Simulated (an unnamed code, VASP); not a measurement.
# Te: VASP beside the unnamed code

INCAR

```
PREC = Accurate
ENCUT = 600
EDIFF = 1E-6
ISMEAR = 0
SIGMA = 0.05
LREAL = F
LASPH = T
NELM = 100
ALGO = Normal
ISIF = 3
LWAVE = F
LCHARG = F
IBRION = 2
NSW = 80
EDIFFG = -0.01
```

The input KPOINTS:

```
Automatic mesh
0
Gamma
  10 10 8
```

Contents of POSCAR:

```
Te
1.0
    4.6986824466      0.0000000000      0.0000000000
   -2.3493412233      4.0691783631      0.0000000000
    0.0000000000      0.0000000000      5.3308124611
Te
3
Direct
    0.2254000000      0.0000000000      0.8333333333
    0.0000000000      0.2254000000      0.1666666667
    0.7746000000      0.7746000000      0.5000000000
```

Input for the unnamed code:

```yaml
crystal:
  lattice:
    - [4.6986824466, 0.0, 0.0]
    - [-2.3493412233, 4.0691783631, 0.0]
    - [0.0, 0.0, 5.3308124611]
  atoms:
    - { symbol: Te, position: [0.2254, 0.0, 0.8333333333] }
    - { symbol: Te, position: [0.0, 0.2254, 0.1666666667] }
    - { symbol: Te, position: [0.7746, 0.7746, 0.5] }
basis:
  ecutwfc: 420
  ecutrho_ratio: 4
kpoints:
  mp_grid: { grid: [10, 10, 8] }
hamiltonian:
  xc: lda
scf:
  occupations: { method: gaussian, width: 0.05 }
output:
  forces: true
  stress: true
  eigenvalues: true
relax:
  f_tol: 0.01
  max_steps: 60
  cell: { stress_tol: 0.15 }
```

Alike in both runs: task relaxation of cell and atoms; functional LDA; k mesh 10 × 10 × 8; occupations gaussian, width 0.05 eV; no spin polarisation.

|  | VASP | unnamed code |
| --- | --- | --- |
| version | VASP 6.6.1 | unnamed code |
| potentials or method | VASP PAW LDA potentials, release 64 (Te) | scalar-relativistic, plane waves, PAW |
| plane-wave cutoff (eV) | 600 | 420 |
| valence electrons in the cell | 18 | 48 |

```tsv
	VASP	unnamed code	unnamed code less VASP
relaxed volume (Å³/atom)	31.35	31.33	-0.028
relaxed length of the cell vector where the two differ most in proportion (Å)	5.929	5.919	-0.0107
```

LDA's correlation is that of Perdew and Zunger in VASP and of Perdew and Wang (1992) in the unnamed code. VASP's potentials hold 18 valence electrons a cell and the unnamed code's 48, so a difference there can come from the potentials and not from the codes.

Neither program's run includes spin-orbit coupling.
